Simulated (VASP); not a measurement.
# TePtSe3 (R32) in VASP: notebook

TePtSe3 is run at these levels: PBE; tasks: single point.

Everything below comes from runs of VASP 6.6.1. Logs are shortened: lines on timing, memory, paths and dates and some standing lists are left out, and cuts for length are marked.

### 1 The cell of the first run

It takes space group R32 (No. 155, trigonal). The conventional cell has a = 7.224 Å, b = 7.224 Å, c = 8.615 Å, α = 90.00°, β = 90.00°, γ = 120.00°. Within 4.0 Å of Te (site symmetry 32) lie 9 Se at 3.05 to 3.59 Å. Pt (site symmetry 32) has 6 Se at 2.59 Å within 3.4 Å. Se (site symmetry 2) has 2 Pt at 2.59 Å and 1 Te at 3.05 Å and 2 Se at 3.08 Å within 3.4 Å.

The cell was generated, and may not be a known phase.

### 2 Single point, PBE

Contents of INCAR:

```
PREC     = Accurate       # precision mode
ENCUT    = 520            # plane-wave cutoff, eV
EDIFF    = 1E-6           # SCF threshold, eV
ISMEAR   = 0              # smearing method
SIGMA    = 0.1            # smearing width, eV
LREAL    = False          # projectors in reciprocal space
LASPH    = True           # aspherical terms in the spheres
NELM     = 80             # most SCF steps
ALGO     = Normal         # electronic algorithm
ISIF     = 2              # what is computed and relaxed
LWAVE    = False          # write WAVECAR
LCHARG   = False          # write CHGCAR
GGA      = PE             # functional
NBANDS   = 25             # bands
```

Contents of KPOINTS:

```
regular mesh
0
Gamma
  3 3 3
```

Contents of POSCAR:

```
TePtSe3
1.0
    3.6120561200      2.0854215800      2.8717453000
   -3.6120561200      2.0854215800      2.8717453000
    0.0000000000     -4.1708431500      2.8717453000
Te Pt Se
1 1 3
Direct
    0.5000000000      0.5000000000      0.5000000000
    0.0000000000      0.0000000000      0.0000000000
    0.0780339900      0.5000000000      0.9219660100
    0.9219660100      0.0780339900      0.5000000000
    0.5000000000      0.9219660100      0.0780339900
```

Potentials or basis: VASP PAW PBE potentials, release 64 (Te, Pt, Se).

Started as:

```sh
cat potpaw_PBE.64/Te/POTCAR potpaw_PBE.64/Pt/POTCAR potpaw_PBE.64/Se/POTCAR > POTCAR
mpirun -np 1 vasp_std > vasp.out
```

OUTCAR:

```text
PREC = Accurate
   ENCUT = 520
   EDIFF = 1E-6
   ISMEAR = 0
   LREAL = False
   LASPH = True
   NELM = 80
   ISIF = 2
   GGA = PE

 ion  position               nearest neighbor table
   1  0.500  0.500  0.500-   4 3.05   3 3.05   5 3.05
   2  0.000  0.000  0.000-   5 2.59   3 2.59   4 2.59   4 2.59   3 2.59   5 2.59
   3  0.078  0.500  0.922-   2 2.59   2 2.59   1 3.05
   4  0.922  0.078  0.500-   2 2.59   2 2.59   1 3.05
   5  0.500  0.922  0.078-   2 2.59   2 2.59   1 3.05

  LATTYP: Found a trigonal (rhomboedric) cell.
 ALAT       =     5.0638773335
 COS(alpha) =    -0.0175895080

  Lattice vectors:

 A1 = (   3.6120561200,   2.0854215800,   2.8717453000)
 A2 = (  -3.6120561200,   2.0854215800,   2.8717453000)
 A3 = (   0.0000000000,  -4.1708431500,   2.8717453000)

Analysis of symmetry for initial positions (statically):
=====================================================================
 Subroutine PRICEL returns:
 Original cell was already a primitive cell.

 Routine SETGRP: Setting up the symmetry group for a
 trigonal (rhombohedral) supercell.

 Subroutine GETGRP returns: Found  6 space group operations
 (whereof  6 operations were pure point group operations)
 out of a pool of 12 trial point group operations.

The static configuration has the point symmetry D_3 .

Analysis of symmetry for dynamics (positions and initial velocities):
=====================================================================
 Subroutine PRICEL returns:
 Original cell was already a primitive cell.

 Routine SETGRP: Setting up the symmetry group for a
 trigonal (rhombohedral) supercell.

 Subroutine GETGRP returns: Found  6 space group operations
 (whereof  6 operations were pure point group operations)
 out of a pool of 12 trial point group operations.

The dynamic configuration has the point symmetry D_3 .

 Subroutine INISYM returns: Found  6 space group operations
 (whereof  6 operations are pure point group operations),
 and found     1 'primitive' translations

----------------------------------------------------------------------------------------

                                     Primitive cell

  volume of cell :     129.7913

  direct lattice vectors                    reciprocal lattice vectors
     3.612056120  2.085421580  2.871745300     0.138425313  0.079919892  0.116073432
    -3.612056120  2.085421580  2.871745300    -0.138425313  0.079919892  0.116073432
     0.000000000 -4.170843150  2.871745300     0.000000000 -0.159839784  0.116073432

  length of vectors
     5.063877333  5.063877333  5.063877334     0.197539358  0.197539358  0.197539358

  position of ions in fractional coordinates (direct lattice)
     0.500000000  0.500000000  0.500000000
     0.000000000  0.000000000  0.000000000
     0.078033990  0.500000000  0.921966010
     0.921966010  0.078033990  0.500000000
     0.500000000  0.921966010  0.078033990

  ion indices of the primitive-cell ions
   primitive index   ion index
                 1           1
                 2           2
                 3           3
                 4           4
                 5           5

----------------------------------------------------------------------------------------

 KPOINTS: regular mesh

Automatic generation of k-mesh.
 Grid dimensions read from file:
 generate k-points for:    3    3    3

 Generating k-lattice:

  Cartesian coordinates                     Fractional coordinates (reciprocal lattice)
     0.046141771  0.026639964  0.038691144     0.333333333  0.000000000  0.000000000
    -0.046141771  0.026639964  0.038691144     0.000000000  0.333333333  0.000000000
     0.000000000 -0.053279928  0.038691144    -0.000000000 -0.000000000  0.333333333

  Length of vectors
     0.065846453  0.065846453  0.065846453

  Shift w.r.t. Gamma in fractional coordinates (k-lattice)
     0.000000000  0.000000000  0.000000000

 Subroutine IBZKPT returns following result:
 ===========================================

 Found      6 irreducible k-points:

 Following reciprocal coordinates:
            Coordinates               Weight
  0.000000  0.000000  0.000000      1.000000
  0.333333 -0.000000  0.000000      6.000000
  0.333333  0.333333  0.000000      6.000000
 -0.333333  0.333333  0.000000      6.000000
  0.333333  0.333333  0.333333      2.000000
 -0.333333  0.333333  0.333333      6.000000
   k-points           NKPTS =      6   k-points in BZ     NKDIM =      6   number of bands    NBANDS=     25
   number of dos      NEDOS =    301   number of ions     NIONS =      5
   total plane-waves  NPLWV =  64000
   dimension x,y,z NGX =    40 NGY =   40 NGZ =   40
   dimension x,y,z NGXF=    80 NGYF=   80 NGZF=   80
   ions per type =               1   1   3
   NGX,Y,Z   is equivalent  to a cutoff of  13.13, 13.13, 13.13 a.u.
   NGXF,Y,Z  is equivalent  to a cutoff of  26.26, 26.26, 26.26 a.u.
 SYSTEM =  unknown system
   PREC   = accura    normal or accurate (medium, high low for compatibility)
   ISTART =      0    job   : 0-new  1-cont  2-samecut
   ICHARG =      2    charge: 1-file 2-atom 10-const
   ISPIN  =      1    spin polarized calculation?
   LNONCOLLINEAR =      F non collinear calculations
   LSORBIT =      F    spin-orbit coupling
   LASPH  =      T    aspherical Exc in radial PAW
   ENCUT  =  520.0 eV  38.22 Ry    6.18 a.u.   9.42  9.42  9.42*2*pi/ulx,y,z
   NELM   =     80;   NELMIN=  2; NELMDL= -5     # of ELM steps
   EDIFF  = 0.1E-05   stopping-criterion for ELM
   LREAL  =      F    real-space projection
   EDIFFG = 0.1E-04   stopping-criterion for IOM
   NSW    =      0    number of steps for IOM
   IBRION =     -1    ionic relax: 0-MD 1-quasi-New 2-CG
   NFREE  =      0    steps in history (QN), initial steepest desc. (CG)
   ISIF   =      2    stress and relaxation
   ISYM   =      2    0-nonsym 1-usesym 2-fastsym
   POTIM  = 0.5000    time-step for ionic-motion
   TEBEG  =    0.0;   TEEND  =   0.0 temperature during run
   PSTRESS=    0.0 pullay stress
   NELECT =      34.0000    total number of electrons
   NUPDOWN=      -1.0000    fix difference up-down
   EMIN   =  10.00;   EMAX   =-10.00  energy-range for DOS
   EFERMI =   0.00;   METHOD = LEGACY
   ISMEAR =     0;   SIGMA  =   0.10  broadening in eV -4-tet -1-fermi 0-gaus
   EFERMI_NEDOS =   21; number of points for ismear=-14 and -15
   IALGO  =     38    algorithm
   IMIX   =      4    mixing-type and parameters
     AMIX     =   0.40;   BMIX     =  1.00
     AMIX_MAG =   1.60;   BMIX_MAG =  1.00
  volume/ion in A,a.u.               =      25.96       175.17
  Fermi-wavevector in a.u.,A,eV,Ry     =   1.047497  1.979482 14.928981  1.097249
  Thomas-Fermi vector in A             =   2.182379
   LORBIT       =      0    0 simple, 1 ext, 2 COOP (PROOUT), +10 PAW based schemes
   GGA     = PE    functional components
   LHFCALC =     F    Hartree Fock is set to
   AEXX    =    0.0000 exact exchange contribution
   IVDW    =     0    specifies the selected vdW correction
   LEPSILON=     F    determine dielectric tensor
   LRPA    =     F    only Hartree local field effects (RPA)
 non-spin polarized calculation
 Gauss-broadening in eV      SIGMA  =   0.10
  energy-cutoff  :      520.00
  volume of cell :      129.79
 maximum number of plane-waves:      3509
 NGX is ok and might be reduce to    40

 number of electron      34.0000000 magnetization

 Free energy of the ion-electron system (eV)
  ---------------------------------------------------
  ext. energy  EPLUGINS =         0.00000000
  ---------------------------------------------------
  free energy    TOTEN  =       -18.37585251 eV

  energy without entropy =      -18.34955355  energy(sigma->0) =      -18.36270303

 E-fermi :   4.4702     XC(G=0):  -9.6281

 val. band max:        4.4525798934   @ k =   0.3333   0.3333   0.3333
 cond. band min:       4.4756441008   @ k =   0.3333   0.3333   0.0000
 fundamental gap:      0.0230642074
 Fermi energy:         4.4701628581

 k-point     1 :       0.0000    0.0000    0.0000
  band No.  band energies     occupation
      1      -9.8005      2.00000
      2      -7.9994      2.00000
      3      -7.9994      2.00000
      4      -5.9244      2.00000
      5      -0.4784      2.00000
      6      -0.4784      2.00000
[... 17 lines left out ...]
     24       9.6819      0.00000
     25      10.6751      0.00000

 k-point     2 :       0.3333   -0.0000    0.0000
  band No.  band energies     occupation
      1      -9.4196      2.00000
      2      -8.5596      2.00000
      3      -7.6923      2.00000
      4      -6.0403      2.00000
      5      -1.0054      2.00000
      6      -0.2815      2.00000
[... 17 lines left out ...]
     24      10.8632      0.00000
     25      11.1736      0.00000

 k-point     3 :       0.3333    0.3333    0.0000
  band No.  band energies     occupation
      1      -8.9956      2.00000
      2      -8.7501      2.00000
      3      -7.7062      2.00000
      4      -6.2212      2.00000
      5      -1.3469      2.00000
      6      -0.5071      2.00000
[... 17 lines left out ...]
     24      10.9975      0.00000
     25      12.0268      0.00000

 k-point     4 :      -0.3333    0.3333    0.0000
  band No.  band energies     occupation
      1      -9.1965      2.00000
      2      -8.1947      2.00000
      3      -8.0990      2.00000
      4      -6.1934      2.00000
      5      -1.2709      2.00000
      6      -0.5613      2.00000
[... 17 lines left out ...]
     24      11.3911      0.00000
     25      12.1233      0.00000

 k-point     5 :       0.3333    0.3333    0.3333
  band No.  band energies     occupation
      1      -8.7847      2.00000
      2      -8.5228      2.00000
      3      -7.9123      2.00000
      4      -6.3023      2.00000
      5      -1.4250      2.00000
      6      -0.9763      2.00000
[... 17 lines left out ...]
     24      10.7897      0.00000
     25      12.2352      0.00000

 k-point     6 :      -0.3333    0.3333    0.3333
  band No.  band energies     occupation
      1      -8.9016      2.00000
      2      -8.4096      2.00000
      3      -7.8800      2.00000
      4      -6.2905      2.00000
      5      -1.9245      2.00000
      6      -0.6546      2.00000
[... 17 lines left out ...]
     24      11.2454      0.00000
     25      11.3082      0.00000

------------------------ aborting loop because EDIFF is reached ----------------------------------------

  FORCE on cell =-STRESS in cart. coord.  units (eV):
  Direction    XX          YY          ZZ          XY          YZ          ZX
  --------------------------------------------------------------------------------------
  -------------------------------------------------------------------------------------
  Total       -3.6970898     -3.6970898      0.5895721     -0.0000000      0.0000000      0.0000000
  in kB      -45.6378381    -45.6378383      7.2778308     -0.0000000      0.0000000      0.0000000
  external PRESSURE =     -27.9992819 kB  Pullay stress =       0.0000000 kB

 VOLUME and BASIS-vectors are now :
 -----------------------------------------------------------------------------
  energy-cutoff  :      520.00
  volume of cell :      129.79
      direct lattice vectors                 reciprocal lattice vectors
     3.612056120  2.085421580  2.871745300     0.138425313  0.079919892  0.116073432
    -3.612056120  2.085421580  2.871745300    -0.138425313  0.079919892  0.116073432
     0.000000000 -4.170843150  2.871745300     0.000000000 -0.159839784  0.116073432

 POSITION                                       TOTAL-FORCE (eV/Angst)
 -----------------------------------------------------------------------------------
      0.00000      0.00000      4.30762         0.000000      0.000000     -0.000000
      0.00000      0.00000      0.00000         0.000000      0.000000     -0.000000
     -1.52416     -2.63993      4.30762         0.193246      0.334713     -0.000000
      3.04833      0.00000      4.30762        -0.386493      0.000000      0.000000
     -1.52416      2.63993      4.30762         0.193246     -0.334713     -0.000000
 -----------------------------------------------------------------------------------
    total drift:                               -0.000000      0.000000      0.000000

  FREE ENERGIE OF THE ION-ELECTRON SYSTEM (eV)
  ---------------------------------------------------
  free  energy   TOTEN  =       -18.3758525117 eV

  energy  without entropy=      -18.3495535451  energy(sigma->0) =      -18.36270303
```

Run time: 14 s. Hardware: 1 thread of AMD EPYC 9R45 (Zen 5), shared host; peak memory 0.21 GiB.

What came out:

* Free energy: -18.3759 eV
* Pressure: -2.8 GPa
* Largest force: 0.386 eV/Å
* Band gap on the k mesh: zero (bands 17 and 18 overlap by 1.41 eV)

Forces on the atoms (eV/Å):
```
Te   0.000  0.000  0.000
Pt   0.000  0.000  0.000
Se   0.193  0.335  0.000
Se  -0.386  0.000  0.000
Se   0.193 -0.335  0.000
```

Caveat: the k points lie up to 0.41 Å⁻¹ apart, too coarse for converged energies and pressures of a metal; spin-orbit coupling is left out, which moves the levels of the heavy elements.

### 3 Single point, PBE

This run uses another cell than the first one, of 25.22 Å³/atom.

Contents of INCAR:

```
SYSTEM = TePtSe3
PREC = Accurate
ENCUT = 520
EDIFF = 1E-7
ISMEAR = 0
SIGMA = 0.1
LREAL = .FALSE.
LASPH = .TRUE.
NELM = 100
ALGO = Normal
ISIF = 2
LWAVE = .FALSE.
LCHARG = .FALSE.
GGA = PE
NBANDS = 25
```

Contents of KPOINTS:

```
Automatic mesh
0
G
  6 6 6
  0 0 0
```

Contents of POSCAR:

```
TePtSe3
1.0
    3.2685207542      1.8870813392      3.4074064083
   -3.2685207542      1.8870813392      3.4074064083
    0.0000000000     -3.7741626726      3.4074064115
Te Pt Se
1 1 3
Direct
    0.5000000000      0.5000000000      0.5000000000
    0.0000000000      0.0000000000      0.0000000000
    0.0844289148      0.5000000000      0.9155710852
    0.9155710852      0.0844289148      0.5000000000
    0.5000000000      0.9155710852      0.0844289148
```

Potentials or basis: VASP PAW PBE potentials, release 64 (Te, Pt, Se).

Started as:

```sh
cat potpaw_PBE.64/Te/POTCAR potpaw_PBE.64/Pt/POTCAR potpaw_PBE.64/Se/POTCAR > POTCAR
mpirun -np 1 vasp_std > vasp.out
```

OUTCAR:

```text
SYSTEM = TePtSe3
   PREC = Accurate
   ENCUT = 520
   EDIFF = 1E-7
   ISMEAR = 0
   LREAL = .FALSE.
   LASPH = .TRUE.
   NELM = 100
   ISIF = 2
   GGA = PE

 ion  position               nearest neighbor table
   1  0.500  0.500  0.500-   3 2.72   5 2.72   4 2.72
   2  0.000  0.000  0.000-   4 2.60   4 2.60   3 2.60   5 2.60   3 2.60   5 2.60
   3  0.084  0.500  0.916-   2 2.60   2 2.60   1 2.72
   4  0.916  0.084  0.500-   2 2.60   2 2.60   1 2.72
   5  0.500  0.916  0.084-   2 2.60   2 2.60   1 2.72

  LATTYP: Found a trigonal (rhomboedric) cell.
[... 876 lines left out ...]
  -------------------------------------------------------------------------------------
  Total       -0.0594611     -0.0594611     -0.0275522      0.0000000      0.0000000      0.0000000
  in kB       -0.7554858     -0.7554858     -0.3500656      0.0000000      0.0000000      0.0000000
  external PRESSURE =      -0.6203457 kB  Pullay stress =       0.0000000 kB

 VOLUME and BASIS-vectors are now :
 -----------------------------------------------------------------------------
  energy-cutoff  :      520.00
  volume of cell :      126.10
      direct lattice vectors                 reciprocal lattice vectors
     3.268520754  1.887081339  3.407406408     0.152974400  0.088319811  0.097826116
    -3.268520754  1.887081339  3.407406408    -0.152974400  0.088319811  0.097826116
     0.000000000 -3.774162673  3.407406411     0.000000000 -0.176639622  0.097826116

 POSITION                                       TOTAL-FORCE (eV/Angst)
 -----------------------------------------------------------------------------------
      0.00000      0.00000      5.11111         0.000000      0.000000     -0.000000
      0.00000      0.00000      0.00000         0.000000      0.000000     -0.000000
     -1.35830     -2.35265      5.11111         0.000713      0.001236     -0.000000
      2.71661      0.00000      5.11111        -0.001427      0.000000      0.000000
     -1.35830      2.35265      5.11111         0.000713     -0.001236      0.000000
 -----------------------------------------------------------------------------------
    total drift:                               -0.000000      0.000000     -0.000000

  FREE ENERGIE OF THE ION-ELECTRON SYSTEM (eV)
  ---------------------------------------------------
  free  energy   TOTEN  =       -18.7188792008 eV

  energy  without entropy=      -18.6943008306  energy(sigma->0) =      -18.70659002
```

stdout:

```text
POSCAR found type information on POSCAR TePtSe
 POSCAR found :  3 types and       5 ions
 scaLAPACK will be used
 LDA part: xc-table for (Slater+PW92), standard interpolation
 POSCAR, INCAR and KPOINTS ok, starting setup
 FFT: planning ... GRIDC
 FFT: planning ... GRID_SOFT
 FFT: planning ... GRID
 WAVECAR not read
 entering main loop
```

Wall time 59 s (1 thread of AMD EPYC 9R45 (Zen 5), shared host); peak memory 0.27 GiB.

What came out:

```yaml
Free_energy: -18.7189 eV
Pressure: -0.1 GPa
Band_gap_on_the_k_mesh: zero (bands 17 and 18 overlap by 1.21 eV)
```

Caveat: spin-orbit coupling is left out, which moves the levels of the heavy elements.

The gap in the log of VASP goes by the Fermi energy; the results here count the filled bands.